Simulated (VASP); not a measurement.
Here is a VASP 6.6.1 calculation.

INCAR

```
PREC     = Accurate       # precision mode
ENCUT    = 400            # plane-wave cutoff, eV
EDIFF    = 1E-8           # SCF threshold, eV
ISMEAR   = -1             # smearing method
SIGMA    = 0.02           # smearing width, eV
LREAL    = F              # projectors in reciprocal space
LASPH    = T              # aspherical terms in the spheres
NELM     = 200            # most SCF steps
ALGO     = Normal         # electronic algorithm
ISIF     = 2              # what is computed and relaxed
LWAVE    = F              # write WAVECAR
LCHARG   = F              # write CHGCAR
ISPIN    = 2              # spin polarisation
MAGMOM   = 2 2 0 0 0 0    # initial moments
LORBIT   = 11             # projections on sites
LMAXMIX  = 4              # l up to which the mixer works
GGA      = PS             # functional
LEFG     = T            
NBANDS   = 39             # bands
GGA_COMPAT= F
```

File KPOINTS:

```
Automatic mesh
0
Gamma
  5 5 2
```

The input POSCAR:

```
WSe2
1.0
    3.2900000000      0.0000000000      0.0000000000
   -1.6450000000      2.8492235785      0.0000000000
    0.0000000000      0.0000000000     12.9700000000
W Se
2 4
Direct
    0.3333333333      0.6666666667      0.2500000000
    0.6666666667      0.3333333333      0.7500000000
    0.3333333333      0.6666666667      0.6210000000
    0.6666666667      0.3333333333      0.1210000000
    0.3333333333      0.6666666667      0.8790000000
    0.6666666667      0.3333333333      0.3790000000
```

Potentials or basis: VASP PAW PBE potentials, release 64 (W_sv, Se).

Launch:

```bash
$ cat potpaw_PBE.64/W_sv/POTCAR potpaw_PBE.64/Se/POTCAR > POTCAR
$ mpirun -np 1 vasp_std > vasp.out
```

(1) What does it give for the largest force?

(2) What does it give for the net moment?

(3) Predict the band gap on the k mesh.

(4) What does it give for the pressure?

Answers

(1) 0.075 eV/Å.

(2) 0.00 μB per cell.

(3) 0.95 eV (least direct gap 1.98 eV).

(4) -0.9 GPa.

Caveat: the k points lie up to 0.44 Å⁻¹ apart; without QUAD_EFG the Cq values of the log hold for a quadrupole moment of 1 mb, not for the nuclei; the PAW data sets were made with another functional, which shifts forces and pressure a little; spin-orbit coupling is left out, which moves the levels of the heavy elements; this functional lacks dispersion, which binds layers or chains, so the pressure and a relaxed spacing across them are unreliable.

Run time: the VASP run behind this (6 atoms in its input) took 3.4 min of wall time on one MPI rank of virtual AMD Turin. The host was shared, so the time is rough.
